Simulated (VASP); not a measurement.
Wanted: the native input for a VASP 6.6.1 run.

| Item | Value |
| --- | --- |
| Task | single point |
| Functional | PBE |
| Potentials or basis | VASP PAW PBE potentials, release 64 (O, Mg, C) |
| Cutoff | 520 eV |
| k mesh | 9 × 9 × 1 |
| Occupations | gaussian, width 0.05 eV |
| Spin | collinear spin |
| Starting moments | [0.0, 0.0, 0.0, 0.0, 0.0, 0.0, 2.0] μB |
| Dipole correction | yes |
| Further INCAR settings | ALGO = Fast; EDIFF = 1e-07; NBANDS = 27 |

The structure of Mg3CO3 lies in POSCAR:

```
Mg3CO3
1.0
    3.0085896345      0.0000000000      0.0000000000
   -1.5042948172      2.6055150530      0.0000000000
    0.0000000000      0.0000000000     23.0789991983
O Mg C
3 3 1
Direct
    0.3333333333      0.6666666667      0.1733177408
    0.0000000000      0.0000000000      0.2797566348
    0.6666666667      0.3333333333      0.3878522578
    0.6666666667      0.3333333333      0.2265371878
    0.3333333333      0.6666666667      0.3281901435
    0.0000000000      0.0000000000      0.4367173425
    0.0000000000      0.0000000000      0.5550067006
```

These files were run (other wordings do the same):

INCAR

```
SYSTEM = Mg3CO3
  ALGO = Fast
  DIPOL = 0.5 0.5 0.341
  EDIFF = 1E-7
  ENCUT = 520
  GGA = PE
  IDIPOL = 3
  ISIF = 2
  ISMEAR = 0
  ISPIN = 2
  LASPH = .True.
  LCHARG = .False.
  LDIPOL = .True.
  LORBIT = 11
  LREAL = .False.
  LWAVE = .False.
  MAGMOM = 0 0 0 0 0 0 2
  NBANDS = 27
  NELM = 150
  PREC = Accurate
  SIGMA = 0.05
```

KPOINTS

```
k-points
0
Gamma
  9 9 1
  0 0 0
```

Potentials or basis: VASP PAW PBE potentials, release 64 (O, Mg, C).

The run is started by

```bash
$ cat potpaw_PBE.64/O/POTCAR potpaw_PBE.64/Mg/POTCAR potpaw_PBE.64/C/POTCAR > POTCAR
$ mpirun -np 1 vasp_std > vasp.out
```

Results of the run:

```json
{
  "Largest force": "3.013 eV/Å",
  "Net moment": "0.76 μB per cell",
  "Site moments": "O -0.00, -0.01 (each value once); Mg +0.00, -0.00 (each value once); C +0.40 μB",
  "Valence electrons inside the program's atomic spheres": "O 4.81, 5.10, 5.07; Mg 0.39, 0.37 (each value once); C 1.96"
}
```

Caveat: a moment this small can come from the mesh or the smearing.

Run time: 6 min on 1 thread of Oxide Virtual Turin-like Processor (shared host), peak memory 0.41 GiB.
